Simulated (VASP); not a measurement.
# HfO2 (Fm-3m) in VASP: settings compared

HfO2 is run at these levels: r2SCANh+D4, PBE-based screened hybrid with 35 % exact exchange, PBE-based screened hybrid with 50 % exact exchange, B3LYP, HSE06; tasks: single point.

Program: VASP 6.6.1. These are calculated values, not measurements. Logs are shortened: lines on timing, memory, paths and dates and some standing lists are left out, and cuts for length are marked.

## (1) The cell of the first run

It takes space group Fm-3m (No. 225, cubic). Conventional cell: a = 5.115 Å, b = 5.115 Å, c = 5.115 Å, α = 90.00°, β = 90.00°, γ = 90.00°. Within 2.9 Å of Hf (site symmetry m-3m) lie 8 O at 2.21 Å. O (site symmetry -43m) has 4 Hf at 2.21 Å and 6 O at 2.56 Å within 2.9 Å.

## (2) Single point, r2SCANh+D4

POSCAR

```
HfO2
1.0
    0.0000000000      2.5575000000      2.5575000000
    2.5575000000      0.0000000000      2.5575000000
    2.5575000000      2.5575000000      0.0000000000
Hf O
1 2
Direct
    0.0000000000      0.0000000000      0.0000000000
    0.7500000000      0.7500000000      0.7500000000
    0.2500000000      0.2500000000      0.2500000000
```

INCAR.step1

```
ALGO = Normal
EDIFF = 1E-5
ENCUT = 580
GGA = PE
GGA_COMPAT = F
ISIF = 2
ISMEAR = 0
LASPH = T
LREAL = F
LWAVE = T
NBANDS = 18
NELM = 120
PREC = Accurate
SIGMA = 0.01
```

INCAR.step2

```
AEXX = 0.1
ALGO = Normal
EDIFF = 1E-6
ENCUT = 580
GGA_COMPAT = F
ISIF = 2
ISMEAR = 0
ISTART = 1
IVDW = 13
LASPH = T
LCHARG = T
LELF = T
LHFCALC = T
LMIXTAU = T
LREAL = F
LVHAR = T
LWAVE = F
METAGGA = R2SCAN
NBANDS = 18
NELM = 120
PREC = Accurate
PRECFOCK = Normal
SIGMA = 0.01
VDW_A1 = 0.4944
VDW_A2 = 5.9019
VDW_S6 = 1.0
VDW_S8 = 0.8324
```

KPOINTS

```
k-points
0
Gamma
  6 6 6
```

Potentials or basis: VASP PAW PBE potentials, release 64 (Hf_pv, O).

Launch:

```
$ cat potpaw_PBE.64/Hf_pv/POTCAR potpaw_PBE.64/O/POTCAR > POTCAR
$ cp INCAR.step1 INCAR
$ mpirun -np 1 vasp_std > vasp.out
$ cp INCAR.step2 INCAR
$ mpirun -np 1 vasp_std > vasp.out
```

OUTCAR:

```text
AEXX = 0.1
   EDIFF = 1E-6
   ENCUT = 580
   ISIF = 2
   ISMEAR = 0
   ISTART = 1
   IVDW = 13
   LASPH = T
   LHFCALC = T
   LREAL = F
   METAGGA = R2SCAN
   NELM = 120
   PREC = Accurate
   PRECFOCK = Normal

 ion  position               nearest neighbor table
   1  0.000  0.000  0.000-   2 2.21   2 2.21   2 2.21   2 2.21   3 2.21   3 2.21   3 2.21   3 2.21

   2  0.750  0.750  0.750-   1 2.21   1 2.21   1 2.21   1 2.21
   3  0.250  0.250  0.250-   1 2.21   1 2.21   1 2.21   1 2.21

  LATTYP: Found a face centered cubic cell.
 ALAT       =     5.1150000000

  Lattice vectors:

 A1 = (   0.0000000000,   2.5575000000,   2.5575000000)
 A2 = (   2.5575000000,   0.0000000000,   2.5575000000)
 A3 = (   2.5575000000,   2.5575000000,   0.0000000000)

Analysis of symmetry for initial positions (statically):
=====================================================================
 Subroutine PRICEL returns:
 Original cell was already a primitive cell.

 Routine SETGRP: Setting up the symmetry group for a
 face centered cubic supercell.

 Subroutine GETGRP returns: Found 48 space group operations
 (whereof 48 operations were pure point group operations)
 out of a pool of 48 trial point group operations.

The static configuration has the point symmetry O_h .

Analysis of symmetry for dynamics (positions and initial velocities):
=====================================================================
 Subroutine PRICEL returns:
 Original cell was already a primitive cell.

 Routine SETGRP: Setting up the symmetry group for a
 face centered cubic supercell.

 Subroutine GETGRP returns: Found 48 space group operations
 (whereof 48 operations were pure point group operations)
 out of a pool of 48 trial point group operations.

The dynamic configuration has the point symmetry O_h .

 Subroutine INISYM returns: Found 48 space group operations
 (whereof 48 operations are pure point group operations),
 and found     1 'primitive' translations

----------------------------------------------------------------------------------------

                                     Primitive cell

  volume of cell :      33.4562

  direct lattice vectors                    reciprocal lattice vectors
     0.000000000  2.557500000  2.557500000    -0.195503421  0.195503421  0.195503421
     2.557500000  0.000000000  2.557500000     0.195503421 -0.195503421  0.195503421
     2.557500000  2.557500000  0.000000000     0.195503421  0.195503421 -0.195503421

  length of vectors
     3.616851186  3.616851186  3.616851186     0.338621859  0.338621859  0.338621859

  position of ions in fractional coordinates (direct lattice)
     0.000000000  0.000000000  0.000000000
     0.750000000  0.750000000  0.750000000
     0.250000000  0.250000000  0.250000000

  ion indices of the primitive-cell ions
   primitive index   ion index
                 1           1
                 2           2
                 3           3

----------------------------------------------------------------------------------------

 KPOINTS: k-points

Automatic generation of k-mesh.
 Grid dimensions read from file:
 generate k-points for:    6    6    6

 Generating k-lattice:

  Cartesian coordinates                     Fractional coordinates (reciprocal lattice)
    -0.032583904  0.032583904  0.032583904     0.166666667  0.000000000  0.000000000
     0.032583904 -0.032583904  0.032583904     0.000000000  0.166666667  0.000000000
     0.032583904  0.032583904 -0.032583904     0.000000000  0.000000000  0.166666667

  Length of vectors
     0.056436976  0.056436976  0.056436976

  Shift w.r.t. Gamma in fractional coordinates (k-lattice)
     0.000000000  0.000000000  0.000000000

 Subroutine IBZKPT returns following result:
 ===========================================

 Found     16 irreducible k-points:

 Following reciprocal coordinates:
            Coordinates               Weight
  0.000000  0.000000  0.000000      1.000000
  0.166667  0.000000  0.000000      8.000000
  0.333333  0.000000  0.000000      8.000000
  0.500000  0.000000  0.000000      4.000000
  0.166667  0.166667  0.000000      6.000000
  0.333333  0.166667  0.000000     24.000000
[... 8 lines left out ...]
 -0.333333  0.333333  0.166667     24.000000
 -0.333333  0.500000  0.166667     12.000000
   k-points           NKPTS =     16   k-points in BZ     NKDIM =    216   number of bands    NBANDS=     18
   number of dos      NEDOS =    301   number of ions     NIONS =      3
   total plane-waves  NPLWV =  21952
   dimension x,y,z NGX =    28 NGY =   28 NGZ =   28
   dimension x,y,z NGXF=    56 NGYF=   56 NGZF=   56
   ions per type =               1   2
   NGX,Y,Z   is equivalent  to a cutoff of  12.87, 12.87, 12.87 a.u.
   NGXF,Y,Z  is equivalent  to a cutoff of  25.74, 25.74, 25.74 a.u.
 SYSTEM =  unknown system
   PREC   = accura    normal or accurate (medium, high low for compatibility)
   ISTART =      1    job   : 0-new  1-cont  2-samecut
   ICHARG =      0    charge: 1-file 2-atom 10-const
   ISPIN  =      1    spin polarized calculation?
   LNONCOLLINEAR =      F non collinear calculations
   LSORBIT =      F    spin-orbit coupling
   LASPH  =      T    aspherical Exc in radial PAW
   ENCUT  =  580.0 eV  42.63 Ry    6.53 a.u.   7.10  7.10  7.10*2*pi/ulx,y,z
   NELM   =    120;   NELMIN=  2; NELMDL=  0     # of ELM steps
   EDIFF  = 0.1E-05   stopping-criterion for ELM
   LREAL  =      F    real-space projection
   EDIFFG = 0.1E-04   stopping-criterion for IOM
   NSW    =      0    number of steps for IOM
   IBRION =     -1    ionic relax: 0-MD 1-quasi-New 2-CG
   NFREE  =      0    steps in history (QN), initial steepest desc. (CG)
   ISIF   =      2    stress and relaxation
   ISYM   =      3    0-nonsym 1-usesym 2-fastsym
   POTIM  = 0.5000    time-step for ionic-motion
   TEBEG  =    0.0;   TEEND  =   0.0 temperature during run
   PSTRESS=    0.0 pullay stress
   NELECT =      22.0000    total number of electrons
   NUPDOWN=      -1.0000    fix difference up-down
   EMIN   =  10.00;   EMAX   =-10.00  energy-range for DOS
   EFERMI =   0.00;   METHOD = LEGACY
   ISMEAR =     0;   SIGMA  =   0.01  broadening in eV -4-tet -1-fermi 0-gaus
   EFERMI_NEDOS =   21; number of points for ismear=-14 and -15
   IALGO  =     38    algorithm
   IMIX   =      1    mixing-type and parameters
     AMIX     =   0.40;   BMIX     =  1.00
     AMIX_MAG =   1.60;   BMIX_MAG =  1.00
  volume/ion in A,a.u.               =      11.15        75.26
  Fermi-wavevector in a.u.,A,eV,Ry     =   1.423607  2.690227 27.574337  2.026657
  Thomas-Fermi vector in A             =   2.544186
   LORBIT       =      0    0 simple, 1 ext, 2 COOP (PROOUT), +10 PAW based schemes
   METAGGA = R2SCAN    functional components
   LHFCALC =     T    Hartree Fock is set to
   PRECFOCK=normal    Normal, Fast or Accurate (Low or Medium for compatibility)
   ENCUT4O =  -1.0   cutoff for four orbital integrals eV
   NKREDX  =     1    reduce k-point grid by
   NKREDY  =     1    reduce k-point grid by
   NKREDZ  =     1    reduce k-point grid by
   AEXX    =    0.1000 exact exchange contribution
   HFSCREEN=    0.0000 screening length (either q_TF or 0.3 A-1)
   HFSCREENC=   0.0000 screening length for correlation (either q_TF or 0.3 A-1)
   ENCUTFOCK=  -1.0 apply spherical cutoff to Coloumb kernel
   IVDW    =    13    specifies the selected vdW correction
   LEPSILON=     F    determine dielectric tensor
   LRPA    =     F    only Hartree local field effects (RPA)
 non-spin polarized calculation
 Gauss-broadening in eV      SIGMA  =   0.01
  energy-cutoff  :      580.00
  volume of cell :       33.46
 maximum number of plane-waves:      1068
  NGX = 24; NGY = 24; NGZ = 24

 number of electron      21.9999993 magnetization

 Free energy of the ion-electron system (eV)
  ---------------------------------------------------
  ext. energy  EPLUGINS =         0.00000000
  ---------------------------------------------------
  free energy    TOTEN  =       -68.08972199 eV

  energy without entropy =      -68.08972199  energy(sigma->0) =      -68.08972199

 E-fermi :   3.3267     XC(G=0): -11.3166

 val. band max:        3.1746472174   @ k =   0.5000   0.5000   0.0000
 cond. band min:       8.2353813237   @ k =   0.5000   0.5000   0.0000
 fundamental gap:      5.0607341063
 Fermi energy:         3.3267019425

 k-point     1 :       0.0000    0.0000    0.0000
  band No.  band energies     occupation
      1     -28.1328      2.00000
      2     -28.1328      2.00000
      3     -28.1328      2.00000
      4     -16.9472      2.00000
      5     -14.0045      2.00000
      6      -2.2729      2.00000
[... 10 lines left out ...]
     17      14.8337      0.00000
     18      16.9155      0.00000

 k-point     2 :       0.1667    0.0000    0.0000
  band No.  band energies     occupation
      1     -28.2429      2.00000
      2     -28.1448      2.00000
      3     -28.1448      2.00000
      4     -16.6041      2.00000
      5     -14.2702      2.00000
      6      -2.0098      2.00000
[... 10 lines left out ...]
     17      14.3952      0.00000
     18      16.9077      0.00000

 k-point     3 :       0.3333    0.0000    0.0000
  band No.  band energies     occupation
      1     -28.4511      2.00000
      2     -28.1688      2.00000
      3     -28.1688      2.00000
      4     -15.9608      2.00000
      5     -14.6613      2.00000
      6      -1.4599      2.00000
[... 10 lines left out ...]
     17      14.0636      0.00000
     18      16.7473      0.00000

 k-point     4 :       0.5000    0.0000    0.0000
  band No.  band energies     occupation
      1     -28.5499      2.00000
      2     -28.1808      2.00000
      3     -28.1808      2.00000
      4     -15.7389      2.00000
      5     -14.7096      2.00000
      6      -1.1843      2.00000
[... 207 lines left out ...]
      4     -15.3886      2.00000
      5     -14.9730      2.00000
      6      -1.8806      2.00000
[... 10 lines left out ...]
     17      15.4480      0.00000
     18      16.8974      0.00000

 k-point    15 :      -0.3333    0.3333    0.1667
  band No.  band energies     occupation
      1     -28.4588      2.00000
      2     -28.3593      2.00000
      3     -28.2252      2.00000
      4     -15.2329      2.00000
      5     -14.9740      2.00000
      6      -1.8877      2.00000
[... 10 lines left out ...]
     17      16.2807      0.00000
     18      16.8902      0.00000

 k-point    16 :      -0.3333    0.5000    0.1667
  band No.  band energies     occupation
      1     -28.4979      2.00000
      2     -28.3342      2.00000
      3     -28.2510      2.00000
      4     -15.1511      2.00000
      5     -14.9708      2.00000
      6      -2.7850      2.00000
[... 10 lines left out ...]
     17      16.8961      0.00000
     18      17.5102      0.00000

------------------------ aborting loop because EDIFF is reached ----------------------------------------

  DFT-D4 for vdW energy calculation

  Edisp (eV):   -0.24108

  FORCE on cell =-STRESS in cart. coord.  units (eV):
  Direction    XX          YY          ZZ          XY          YZ          ZX
  --------------------------------------------------------------------------------------
  -------------------------------------------------------------------------------------
  Total      -3.21598    -3.21598    -3.21598    -0.00000     0.00000     0.00000
  in kB    -154.00937  -154.00937  -154.00937    -0.00000     0.00000     0.00000
  external pressure =     -154.01 kB  Pullay stress =        0.00 kB

 VOLUME and BASIS-vectors are now :
 -----------------------------------------------------------------------------
  energy-cutoff  :      580.00
  volume of cell :       33.46
      direct lattice vectors                 reciprocal lattice vectors
     0.000000000  2.557500000  2.557500000    -0.195503421  0.195503421  0.195503421
     2.557500000  0.000000000  2.557500000     0.195503421 -0.195503421  0.195503421
     2.557500000  2.557500000  0.000000000     0.195503421  0.195503421 -0.195503421

 POSITION                                       TOTAL-FORCE (eV/Angst)
 -----------------------------------------------------------------------------------
      0.00000      0.00000      0.00000         0.000000      0.000000     -0.000000
      3.83625      3.83625      3.83625        -0.000000     -0.000000     -0.000000
      1.27875      1.27875      1.27875         0.000000      0.000000      0.000000
 -----------------------------------------------------------------------------------
    total drift:                               -0.000000     -0.000000     -0.000000

  FREE ENERGIE OF THE ION-ELECTRON SYSTEM (eV)
  ---------------------------------------------------
  free  energy   TOTEN  =       -68.3308000601 eV

  energy  without entropy=      -68.3308000601  energy(sigma->0) =      -68.33080006
```

Wall time 65 min (1 thread of Intel Xeon Platinum 8559C (Emerald Rapids), shared host); peak memory 0.19 GiB.

Results:

| Item | Value |
| --- | --- |
| Free energy | -68.3308 eV |
| Pressure | -15.4 GPa |
| Band gap on the k mesh | 5.06 eV |
| Dispersion energy per atom | -0.080 eV |

Caveat: the cell stands under tension; the PAW data sets were made with another functional, which shifts forces and pressure a little; spin-orbit coupling is left out, which moves the levels of the heavy elements.

## (3) Single point, PBE-based screened hybrid with 35 % exact exchange

POSCAR is that of step 2.

INCAR.step1

```
SYSTEM = HfO2
  PREC = Accurate
  ENCUT = 520
  EDIFF = 1E-5
  ISMEAR = -1
  SIGMA = 0.05
  LREAL = .False.
  LASPH = .True.
  NELM = 60
  ALGO = Normal
  ISIF = 2
  LWAVE = .True.
  GGA = PE
  NBANDS = 18
```

INCAR.step2

```
SYSTEM = HfO2
  PREC = Accurate
  ENCUT = 520
  EDIFF = 1E-6
  ISMEAR = -1
  SIGMA = 0.05
  LREAL = .False.
  LASPH = .True.
  NELM = 60
  ALGO = Normal
  ISIF = 2
  LWAVE = .False.
  LCHARG = .True.
  GGA = PE
  LHFCALC = .True.
  AEXX = 0.35
  HFSCREEN = 0.2078699
  PRECFOCK = Normal
  LELF = .True.
  LVHAR = .True.
  ISTART = 1
  NBANDS = 18
```

KPOINTS

```
regular mesh
0
Gamma
  5 5 5
  0 0 0
```

Potentials or basis: VASP PAW PBE potentials, release 64 (Hf_pv, O).

Launch:

```
$ cat potpaw_PBE.64/Hf_pv/POTCAR potpaw_PBE.64/O/POTCAR > POTCAR
$ cp INCAR.step1 INCAR
$ mpirun -np 1 vasp_std > vasp.out
$ cp INCAR.step2 INCAR
$ mpirun -np 1 vasp_std > vasp.out
```

Wall time 27 min (1 thread of AMD EPYC 9755, shared host); peak memory 0.23 GiB.

It converged, with:

| Item | Value |
| --- | --- |
| Free energy | -38.6416 eV |
| Pressure | -16.0 GPa |
| Band gap on the k mesh | 6.27 eV (least direct gap 6.55 eV) |

Levels at points of the mesh, in eV from the valence-band top:
| k point | band 8 | band 9 | band 10 | band 11 | band 12 | band 13 | band 14 | band 15 |
| --- | --- | --- | --- | --- | --- | --- | --- | --- |
| (0.00, 0.00, 0.00) | -5.56 | -0.47 | -0.47 | -0.47 | 6.27 | 6.27 | 8.04 | 13.02 |

Caveat: the k points lie up to 0.43 Å⁻¹ apart; the PAW data sets were made with another functional, which shifts forces and pressure a little; spin-orbit coupling is left out, which moves the levels of the heavy elements; an odd mesh through Γ misses points on the zone boundary, where band edges can lie.

## (4) Single point, PBE-based screened hybrid with 50 % exact exchange

POSCAR is that of step 3.

INCAR.step1

```
PREC = Accurate
ENCUT = 520
EDIFF = 1E-5
ISMEAR = -1
SIGMA = 0.05
LREAL = F
LASPH = T
NELM = 60
ALGO = Normal
ISIF = 2
LWAVE = T
NBANDS = 18
GGA = PE
```

INCAR.step2

```
PREC = Accurate
ENCUT = 520
EDIFF = 1E-6
ISMEAR = -1
SIGMA = 0.05
LREAL = F
LASPH = T
NELM = 60
ALGO = Normal
ISIF = 2
LWAVE = F
LCHARG = T
GGA = PE
LHFCALC = T
AEXX = 0.5
HFSCREEN = 0.2078699
PRECFOCK = Normal
LELF = T
LVHAR = T
NBANDS = 18
ISTART = 1
```

KPOINTS

```
regular mesh
0
Gamma
  5 5 5
```

Launch:

```
$ cat potpaw_PBE.64/Hf_pv/POTCAR potpaw_PBE.64/O/POTCAR > POTCAR
$ cp INCAR.step1 INCAR
$ mpirun -np 1 vasp_std > vasp.out
$ cp INCAR.step2 INCAR
$ mpirun -np 1 vasp_std > vasp.out
```

Run time: 42 min. Hardware: 1 thread of AMD EPYC 9755, shared host; peak memory 0.24 GiB.

Results (log left out):

* Free energy: -42.3625 eV
* Pressure: -20.0 GPa
* Band gap on the k mesh: 7.31 eV (least direct gap 7.56 eV)

Levels at points of the mesh, in eV from the valence-band top:
```tsv
k point	band 7	band 8	band 9	band 10	band 11	band 12	band 13	band 14	band 15	band 16
(0.00, 0.00, 0.00)	-5.78	-5.78	-0.50	-0.50	-0.50	7.31	7.31	9.04	14.25	14.25
```

Caveat: the k points lie up to 0.43 Å⁻¹ apart; the PAW data sets were made with another functional, which shifts forces and pressure a little; spin-orbit coupling is left out, which moves the levels of the heavy elements; an odd mesh through Γ misses points on the zone boundary, where band edges can lie.

## (5) Single point, B3LYP

POSCAR is that of step 4.

INCAR.step1

```
PREC = Accurate ; ENCUT = 520
EDIFF = 1E-5 ; ISMEAR = -1
SIGMA = 0.05 ; LREAL = F
LASPH = T ; NELM = 60
ALGO = Normal ; ISIF = 2
LWAVE = T ; LCHARG = F
NBANDS = 18 ; GGA = PE
```

INCAR.step2

```
PREC = Accurate ; ENCUT = 520
EDIFF = 1E-6 ; ISMEAR = -1
SIGMA = 0.05 ; LREAL = F
LASPH = T ; NELM = 60
ALGO = Normal ; ISIF = 2
LWAVE = F ; LCHARG = F
GGA = B3 ; LHFCALC = T
AEXX = 0.2 ; AGGAX = 0.72
AGGAC = 0.81 ; ALDAC = 0.19
PRECFOCK = Normal ; NBANDS = 18
ISTART = 1
```

KPOINTS is that of step 4.

Launch:

```
$ cat potpaw_PBE.64/Hf_pv/POTCAR potpaw_PBE.64/O/POTCAR > POTCAR
$ cp INCAR.step1 INCAR
$ mpirun -np 1 vasp_std > vasp.out
$ cp INCAR.step2 INCAR
$ mpirun -np 1 vasp_std > vasp.out
```

Run time: 26 min. Hardware: 1 thread of Oxide Virtual Turin-like, shared host; peak memory 0.14 GiB.

Results (log left out):

* Free energy: -35.7134 eV
* Pressure: -6.3 GPa
* Band gap on the k mesh: 5.90 eV (least direct gap 6.25 eV)

Levels at points of the mesh, in eV from the valence-band top:
| k point | band 9 | band 10 | band 11 | band 12 | band 13 | band 14 |
| --- | --- | --- | --- | --- | --- | --- |
| (0.00, 0.00, 0.00) | -0.43 | -0.43 | -0.43 | 5.90 | 5.90 | 7.96 |

Caveat: the k points lie up to 0.43 Å⁻¹ apart; the PAW data sets were made with another functional, which shifts forces and pressure a little; spin-orbit coupling is left out, which moves the levels of the heavy elements; an odd mesh through Γ misses points on the zone boundary, where band edges can lie.

[end of part 1 of 2]
